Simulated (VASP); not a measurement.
Write the native input for VASP 6.6.1 that does the following.

| Quantity | Value |
| --- | --- |
| Task | relaxation of shape and atoms at fixed volume |
| Functional | PBE |
| Potentials or basis | VASP PAW PBE potentials, release 64 (Al, In_d, As) |
| Cutoff | 600 eV |
| k mesh | 6 × 6 × 4 |
| Occupations | gaussian, width 0.02 eV |
| Spin | no spin polarisation |
| Dipole correction | no |
| Further INCAR settings | ALGO = Normal; EDIFF = 1e-07; IBRION = 2; EDIFFG = -0.01; NSW = 50; ISIF = 4 |

The structure of Al2InAs3 lies in POSCAR:

```
Al2InAs3
1.0
    3.9804490305      0.0000000000      0.0000000000
   -1.9902245153      3.4471699789      0.0000000000
    0.0000000000      0.0000000000      9.7728353385
Al In As
2 1 3
Direct
    0.0000000000      0.0000000000      0.0079984084
    0.6666666667      0.3333333333      0.3275204485
    0.3333333333      0.6666666667      0.6632355292
    0.0000000000      0.0000000000      0.7660306013
    0.3333333333      0.6666666667      0.4020237772
    0.6666666667      0.3333333333      0.0831912352
```

The input as run:

INCAR

```
SYSTEM = Al2InAs3
PREC = Accurate
ENCUT = 600
EDIFF = 1E-7
ISMEAR = 0
SIGMA = 0.02
LREAL = .FALSE.
LASPH = .TRUE.
NELM = 100
ALGO = Normal
ISIF = 4
LWAVE = .FALSE.
LCHARG = .FALSE.
GGA = PE
IBRION = 2
NSW = 50
EDIFFG = -0.01
```

KPOINTS

```
regular mesh
0
G
  6 6 4
  0 0 0
```

Potentials or basis: VASP PAW PBE potentials, release 64 (Al, In_d, As).

Command:

```console
$ cat potpaw_PBE.64/Al/POTCAR potpaw_PBE.64/In_d/POTCAR potpaw_PBE.64/As/POTCAR > POTCAR
$ mpirun -np 1 vasp_std > vasp.out
```

Results of the run:

The energy gained by relaxing is 0.1 meV/atom, the ionic steps are 7 and the pressure after relaxing is 10.4 GPa. The band gap on the k mesh is 0.86 eV (least direct gap 1.38 eV).

Caveat: spin-orbit coupling is left out, which moves the levels of the heavy elements.

Wall time 2.1 min on 1 thread of Intel(R) Xeon(R) 6975P-C (Granite Rapids), with other jobs on the host, peak memory 0.33 GiB.
